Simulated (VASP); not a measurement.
# ZrGaO (P4/nmm) in VASP: single point with r2SCAN

Aim: the single point of ZrGaO with r2SCAN.

Everything below comes from runs of VASP 6.6.1. Logs are shortened: lines on timing, memory, paths and dates and some standing lists are left out, and cuts for length are marked.

### Step 1. The cell of the first run

Symmetry: P4/nmm, No. 129, tetragonal system. Conventional cell: a = 3.593 Å, b = 3.593 Å, c = 8.094 Å, α = 90.00°, β = 90.00°, γ = 90.00°. Zr (site symmetry 4mm) has 5 O at 2.68 to 2.87 Å and 4 Ga at 2.83 Å and 4 Zr at 3.59 Å within 3.6 Å. O (site symmetry 4mm) has 5 Zr at 2.68 to 2.87 Å and 8 O at 3.25 to 3.59 Å and 4 Ga at 3.53 Å within 3.6 Å. Within 3.6 Å of Ga (site symmetry -4m2) lie 8 Ga at 2.54 to 3.59 Å and 4 Zr at 2.83 Å and 4 O at 3.53 Å.

### Step 2. Single point, r2SCAN

POSCAR

```
ZrGaO
1.0
    3.5928690000      0.0000000000      0.0000000000
    0.0000000000      3.5928690000      0.0000000000
    0.0000000000      0.0000000000      8.0941620000
Zr O Ga
2 2 2
Direct
    0.0000000000      0.5000000000      0.2700000000
    0.5000000000      0.0000000000      0.7300000000
    0.0000000000      0.5000000000      0.6250000000
    0.5000000000      0.0000000000      0.3750000000
    0.0000000000      0.0000000000      0.0000000000
    0.5000000000      0.5000000000      0.0000000000
```

INCAR.step1

```
PREC     = Accurate       # precision mode
ENCUT    = 520            # plane-wave cutoff, eV
ISMEAR   = -1             # smearing method
SIGMA    = 0.1            # smearing width, eV
LREAL    = F              # projectors in reciprocal space
LASPH    = T              # aspherical terms in the spheres
NELM     = 100            # most SCF steps
NBANDS   = 40             # bands
GGA      = PE             # functional
ALGO     = Normal         # electronic algorithm
EDIFF    = 1E-4           # SCF threshold, eV
LWAVE    = T              # write WAVECAR
LCHARG   = F              # write CHGCAR
```

INCAR.step2

```
PREC     = Accurate       # precision mode
ENCUT    = 520            # plane-wave cutoff, eV
EDIFF    = 1E-6           # SCF threshold, eV
ISMEAR   = -1             # smearing method
SIGMA    = 0.1            # smearing width, eV
LREAL    = F              # projectors in reciprocal space
LASPH    = T              # aspherical terms in the spheres
NELM     = 100            # most SCF steps
ALGO     = Normal         # electronic algorithm
ISIF     = 2              # what is computed and relaxed
LWAVE    = F              # write WAVECAR
LCHARG   = F              # write CHGCAR
METAGGA  = R2SCAN         # meta-GGA
LMIXTAU  = T            
NBANDS   = 40             # bands
ISTART   = 1
```

KPOINTS

```
regular mesh
0
Gamma
  9 9 4
```

Potentials or basis: VASP PAW PBE potentials, release 64 (Zr_sv, O, Ga_d).

Launch:

```console
> cat potpaw_PBE.64/Zr_sv/POTCAR potpaw_PBE.64/O/POTCAR potpaw_PBE.64/Ga_d/POTCAR > POTCAR
> cp INCAR.step1 INCAR
> mpirun -np 1 vasp_std > vasp.out
> cp INCAR.step2 INCAR
> mpirun -np 1 vasp_std > vasp.out
```

OUTCAR:

```text
PREC = Accurate
   ENCUT = 520
   EDIFF = 1E-6
   ISMEAR = -1
   LREAL = F
   LASPH = T
   NELM = 100
   ISIF = 2
   METAGGA = R2SCAN
   ISTART = 1

 ion  position               nearest neighbor table
   1  0.000  0.500  0.270-   4 2.68   4 2.68   4 2.68   4 2.68   5 2.83   6 2.83   6 2.83   5 2.83
                             3 2.87
   2  0.500  0.000  0.730-   3 2.68   3 2.68   3 2.68   3 2.68   6 2.83   6 2.83   5 2.83   5 2.83
                             4 2.87
   3  0.000  0.500  0.625-   2 2.68   2 2.68   2 2.68   2 2.68   1 2.87
   4  0.500  0.000  0.375-   1 2.68   1 2.68   1 2.68   1 2.68   2 2.87
   5  0.000  0.000  0.000-   6 2.54   6 2.54   6 2.54   6 2.54   2 2.83   2 2.83   1 2.83   1 2.83

   6  0.500  0.500  0.000-   5 2.54   5 2.54   5 2.54   5 2.54   2 2.83   1 2.83   1 2.83   2 2.83

  LATTYP: Found a simple tetragonal cell.
 ALAT       =     3.5928690000
 C/A-ratio  =     2.2528408356

  Lattice vectors:

 A1 = (   3.5928690000,   0.0000000000,   0.0000000000)
 A2 = (   0.0000000000,   3.5928690000,   0.0000000000)
 A3 = (   0.0000000000,   0.0000000000,   8.0941620000)

Analysis of symmetry for initial positions (statically):
=====================================================================
 Subroutine PRICEL returns:
 Original cell was already a primitive cell.

 Routine SETGRP: Setting up the symmetry group for a
 simple tetragonal supercell.

 Subroutine GETGRP returns: Found 16 space group operations
 (whereof  8 operations were pure point group operations)
 out of a pool of 16 trial point group operations.

The static configuration has the point symmetry D_2d.
 The point group associated with its full space group is D_4h.

Analysis of symmetry for dynamics (positions and initial velocities):
=====================================================================
 Subroutine PRICEL returns:
 Original cell was already a primitive cell.

 Routine SETGRP: Setting up the symmetry group for a
 simple tetragonal supercell.

 Subroutine GETGRP returns: Found 16 space group operations
 (whereof  8 operations were pure point group operations)
 out of a pool of 16 trial point group operations.

The dynamic configuration has the point symmetry D_2d.
 The point group associated with its full space group is D_4h.

 Subroutine INISYM returns: Found 16 space group operations
 (whereof  8 operations are pure point group operations),
 and found     1 'primitive' translations

----------------------------------------------------------------------------------------

                                     Primitive cell

  volume of cell :     104.4852

  direct lattice vectors                    reciprocal lattice vectors
     3.592869000  0.000000000  0.000000000     0.278329101  0.000000000  0.000000000
     0.000000000  3.592869000  0.000000000     0.000000000  0.278329101  0.000000000
     0.000000000  0.000000000  8.094162000     0.000000000  0.000000000  0.123545835

  length of vectors
     3.592869000  3.592869000  8.094162000     0.278329101  0.278329101  0.123545835

  position of ions in fractional coordinates (direct lattice)
     0.000000000  0.500000000  0.270000000
     0.500000000  0.000000000  0.730000000
     0.000000000  0.500000000  0.625000000
     0.500000000  0.000000000  0.375000000
     0.000000000  0.000000000  0.000000000
     0.500000000  0.500000000  0.000000000

  ion indices of the primitive-cell ions
   primitive index   ion index
                 1           1
                 2           2
                 3           3
                 4           4
                 5           5
                 6           6

----------------------------------------------------------------------------------------

 KPOINTS: regular mesh

Automatic generation of k-mesh.
 Grid dimensions read from file:
 generate k-points for:    9    9    4

 Generating k-lattice:

  Cartesian coordinates                     Fractional coordinates (reciprocal lattice)
     0.030925456  0.000000000  0.000000000     0.111111111  0.000000000  0.000000000
     0.000000000  0.030925456  0.000000000     0.000000000  0.111111111  0.000000000
     0.000000000  0.000000000  0.030886459     0.000000000  0.000000000  0.250000000

  Length of vectors
     0.030925456  0.030925456  0.030886459

  Shift w.r.t. Gamma in fractional coordinates (k-lattice)
     0.000000000  0.000000000  0.000000000

 Subroutine IBZKPT returns following result:
 ===========================================

 Found     45 irreducible k-points:

 Following reciprocal coordinates:
            Coordinates               Weight
  0.000000  0.000000  0.000000      1.000000
  0.111111  0.000000  0.000000      4.000000
  0.222222  0.000000  0.000000      4.000000
  0.333333  0.000000  0.000000      4.000000
  0.444444  0.000000  0.000000      4.000000
  0.111111  0.111111  0.000000      4.000000
[... 16 lines left out ...]
  0.333333  0.111111  0.250000     16.000000
  0.444444  0.111111  0.250000     16.000000
 [... further k-points ...]
   k-points           NKPTS =     45   k-points in BZ     NKDIM =     45   number of bands    NBANDS=     40
   number of dos      NEDOS =    301   number of ions     NIONS =      6
   total plane-waves  NPLWV =  47040
   dimension x,y,z NGX =    28 NGY =   28 NGZ =   60
   dimension x,y,z NGXF=    56 NGYF=   56 NGZF=  120
   ions per type =               2   2   2
   NGX,Y,Z   is equivalent  to a cutoff of  12.96, 12.96, 12.32 a.u.
   NGXF,Y,Z  is equivalent  to a cutoff of  25.91, 25.91, 24.65 a.u.
 SYSTEM =  unknown system
   PREC   = accura    normal or accurate (medium, high low for compatibility)
   ISTART =      1    job   : 0-new  1-cont  2-samecut
   ICHARG =      0    charge: 1-file 2-atom 10-const
   ISPIN  =      1    spin polarized calculation?
   LNONCOLLINEAR =      F non collinear calculations
   LSORBIT =      F    spin-orbit coupling
   LASPH  =      T    aspherical Exc in radial PAW
   ENCUT  =  520.0 eV  38.22 Ry    6.18 a.u.   6.68  6.68 15.05*2*pi/ulx,y,z
   NELM   =    100;   NELMIN=  2; NELMDL=  0     # of ELM steps
   EDIFF  = 0.1E-05   stopping-criterion for ELM
   LREAL  =      F    real-space projection
   EDIFFG = 0.1E-04   stopping-criterion for IOM
   NSW    =      0    number of steps for IOM
   IBRION =     -1    ionic relax: 0-MD 1-quasi-New 2-CG
   NFREE  =      0    steps in history (QN), initial steepest desc. (CG)
   ISIF   =      2    stress and relaxation
   ISYM   =      2    0-nonsym 1-usesym 2-fastsym
   POTIM  = 0.5000    time-step for ionic-motion
   TEBEG  =    0.0;   TEEND  =   0.0 temperature during run
   PSTRESS=    0.0 pullay stress
   NELECT =      62.0000    total number of electrons
   NUPDOWN=      -1.0000    fix difference up-down
   EMIN   =  10.00;   EMAX   =-10.00  energy-range for DOS
   EFERMI =   0.00;   METHOD = LEGACY
   ISMEAR =    -1;   SIGMA  =   0.10  broadening in eV -4-tet -1-fermi 0-gaus
   EFERMI_NEDOS =   21; number of points for ismear=-14 and -15
   IALGO  =     38    algorithm
   IMIX   =      4    mixing-type and parameters
     AMIX     =   0.40;   BMIX     =  1.00
     AMIX_MAG =   1.60;   BMIX_MAG =  1.00
  volume/ion in A,a.u.               =      17.41       117.52
  Fermi-wavevector in a.u.,A,eV,Ry     =   1.375690  2.599677 25.749330  1.892522
  Thomas-Fermi vector in A             =   2.501003
   LORBIT       =      0    0 simple, 1 ext, 2 COOP (PROOUT), +10 PAW based schemes
   METAGGA = R2SCAN    functional components
   LHFCALC =     F    Hartree Fock is set to
   AEXX    =    0.0000 exact exchange contribution
   IVDW    =     0    specifies the selected vdW correction
   LEPSILON=     F    determine dielectric tensor
   LRPA    =     F    only Hartree local field effects (RPA)
 non-spin polarized calculation
  energy-cutoff  :      520.00
  volume of cell :      104.49
 maximum number of plane-waves:      2842
 NGX is ok and might be reduce to    28

 number of electron      62.0000040 magnetization

 Free energy of the ion-electron system (eV)
  ---------------------------------------------------
  ext. energy  EPLUGINS =         0.00000000
  ---------------------------------------------------
  free energy    TOTEN  =       -87.34054993 eV

  energy without entropy =      -87.25535271  energy(sigma->0) =      -87.29795132

 E-fermi :   5.5551     XC(G=0): -11.4922

 val. band max:        5.5256250787   @ k =   0.1111   0.0000   0.2500
 cond. band min:       5.5599961487   @ k =   0.1111   0.0000   0.5000
 fundamental gap:      0.0343710699
 Fermi energy:         5.5550600129

 k-point     1 :       0.0000    0.0000    0.0000
  band No.  band energies     occupation
      1     -45.6984      2.00000
      2     -45.6974      2.00000
      3     -22.9564      2.00000
      4     -22.9243      2.00000
      5     -22.8513      2.00000
      6     -22.8513      2.00000
[... 32 lines left out ...]
     39       9.8261      0.00000
     40       9.9942      0.00000

 k-point     2 :       0.1111    0.0000    0.0000
  band No.  band energies     occupation
      1     -45.6971      2.00000
      2     -45.6961      2.00000
      3     -22.9528      2.00000
      4     -22.9227      2.00000
      5     -22.8720      2.00000
      6     -22.8701      2.00000
[... 32 lines left out ...]
     39       9.8665      0.00000
     40      10.1036      0.00000

 k-point     3 :       0.2222    0.0000    0.0000
  band No.  band energies     occupation
      1     -45.6938      2.00000
      2     -45.6931      2.00000
      3     -22.9437      2.00000
      4     -22.9255      2.00000
      5     -22.9225      2.00000
      6     -22.9176      2.00000
[... 32 lines left out ...]
     39       9.6067      0.00000
     40      10.4251      0.00000

 k-point     4 :       0.3333    0.0000    0.0000
  band No.  band energies     occupation
      1     -45.6901      2.00000
      2     -45.6896      2.00000
      3     -22.9829      2.00000
      4     -22.9821      2.00000
      5     -22.9314      2.00000
      6     -22.9155      2.00000
[... 32 lines left out ...]
     39       9.4092      0.00000
     40      10.7996      0.00000
[... 772 lines left out ...]
     39       9.6348      0.00000
     40      10.0315      0.00000

 k-point    23 :       0.3333    0.1111    0.2500
  band No.  band energies     occupation
      1     -45.6888      2.00000
      2     -45.6884      2.00000
      3     -22.9801      2.00000
      4     -22.9791      2.00000
      5     -22.9262      2.00000
      6     -22.9154      2.00000
[... 32 lines left out ...]
     39       9.6135      0.00000
     40      10.1846      0.00000

 k-point    24 :       0.4444    0.1111    0.2500
  band No.  band energies     occupation
      1     -45.6863      2.00000
      2     -45.6862      2.00000
      3     -23.0171      2.00000
      4     -23.0168      2.00000
      5     -22.9181      2.00000
      6     -22.9143      2.00000
[... 32 lines left out ...]
     39       9.6670      0.00000
     40      10.6603      0.00000

 [... further k-points ...]
[... 5 lines left out ...]
  --------------------------------------------------------------------------------------
  -------------------------------------------------------------------------------------
  Total      -15.1331781    -15.1331781     -4.1074894      0.0000000     -0.0000000      0.0000000
  in kB     -232.0524021   -232.0524021    -62.9843101      0.0000000     -0.0000000      0.0000000
  external PRESSURE =    -175.6963714 kB  Pullay stress =       0.0000000 kB

 VOLUME and BASIS-vectors are now :
 -----------------------------------------------------------------------------
  energy-cutoff  :      520.00
  volume of cell :      104.49
      direct lattice vectors                 reciprocal lattice vectors
     3.592869000  0.000000000  0.000000000     0.278329101  0.000000000  0.000000000
     0.000000000  3.592869000  0.000000000     0.000000000  0.278329101  0.000000000
     0.000000000  0.000000000  8.094162000     0.000000000  0.000000000  0.123545835

 POSITION                                       TOTAL-FORCE (eV/Angst)
 -----------------------------------------------------------------------------------
      0.00000      1.79643      2.18542        -0.000000     -0.000000      4.746007
      1.79643      0.00000      5.90874        -0.000000      0.000000     -4.746007
      0.00000      1.79643      5.05885         0.000000      0.000000      1.036905
      1.79643      0.00000      3.03531        -0.000000     -0.000000     -1.036905
      0.00000      0.00000      0.00000        -0.000000      0.000000     -0.000000
      1.79643      1.79643      0.00000         0.000000     -0.000000     -0.000000
 -----------------------------------------------------------------------------------
    total drift:                                0.000000      0.000000      0.000000

  FREE ENERGIE OF THE ION-ELECTRON SYSTEM (eV)
  ---------------------------------------------------
  free  energy   TOTEN  =       -87.3405499307 eV

  energy  without entropy=      -87.2553527062  energy(sigma->0) =      -87.29795132
```

Wall time 11 min (1 thread of Intel Xeon Platinum 8259CL at 2.50GHz (Skylake/Cascade Lake), shared host); peak memory 0.33 GiB.

Results:

```yaml
Free_energy: -87.3405 eV
Pressure: -17.6 GPa
Largest_force: 4.746 eV/Å
Band_gap_on_the_k_mesh: zero (bands 31 and 32 overlap by 1.90 eV)
```

Forces on the atoms (eV/Å):
```
Zr   0.000  0.000  4.746
Zr   0.000  0.000 -4.746
O    0.000  0.000  1.037
O    0.000  0.000 -1.037
Ga   0.000  0.000  0.000
Ga   0.000  0.000  0.000
```

Caveat: the stress differs along the axes, from -23 to -6 GPa; the PAW data sets were made with another functional, which shifts forces and pressure a little.

The gap in the log of VASP goes by the Fermi energy; the results here count the filled bands.